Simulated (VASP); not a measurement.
Set up this calculation in VASP 6.6.1, as the native input.

```yaml
Task: electric field gradients
Functional: PBE
Potentials_or_basis: VASP PAW PBE potentials, release 64 (Al)
Cutoff: 400 eV
k_mesh: 14 × 14 × 14
Occupations: fermi-dirac, width 0.05 eV
Spin: no spin polarisation
Dipole_correction: no
Further_INCAR_settings: ALGO = Normal; EDIFF = 1e-08; NBANDS = 8
```

The structure of Al lies in POSCAR:

```
Al
1.0
    0.0000000000      2.0239800000      1.9632606000
    2.0239800000      0.0000000000      1.9632606000
    2.0239800000      2.0239800000      0.0000000000
Al
1
Direct
    0.0000000000      0.0000000000      0.0000000000
```

This cell differs from its parent crystal: zz strain of -3 %.

One way to write it, as run:

INCAR

```
SYSTEM = Al
PREC = Accurate ; ENCUT = 400
EDIFF = 1E-8 ; ISMEAR = -1
SIGMA = 0.05 ; LREAL = .FALSE.
LASPH = .TRUE. ; NELM = 120
ALGO = Normal ; ISIF = 2
LWAVE = .FALSE. ; LCHARG = .FALSE.
GGA = PE ; LEFG = .TRUE.
NBANDS = 8 ; GGA_COMPAT = .FALSE.
```

KPOINTS

```
Automatic mesh
0
G
  14 14 14
  0 0 0
```

Potentials or basis: VASP PAW PBE potentials, release 64 (Al).

Launch:

```bash
$ cat potpaw_PBE.64/Al/POTCAR > POTCAR
$ mpirun -np 1 vasp_std > vasp.out
```

Results of the run:

* Pressure: 1.9 GPa
* Band gap on the k mesh: zero (an odd number of electrons rules out a gap without spin polarisation)
* Largest electric field gradient by atom: Al -1.2 V/Å²

Caveat: the cell differs from its parent crystal (zz strain of -3 %); without QUAD_EFG the Cq values of the log hold for a quadrupole moment of 1 mb, not for the nuclei.

Wall time 16 s on 1 thread of AMD EPYC 7R13 Processor (Zen 3), with other jobs on the host, peak memory 0.09 GiB.
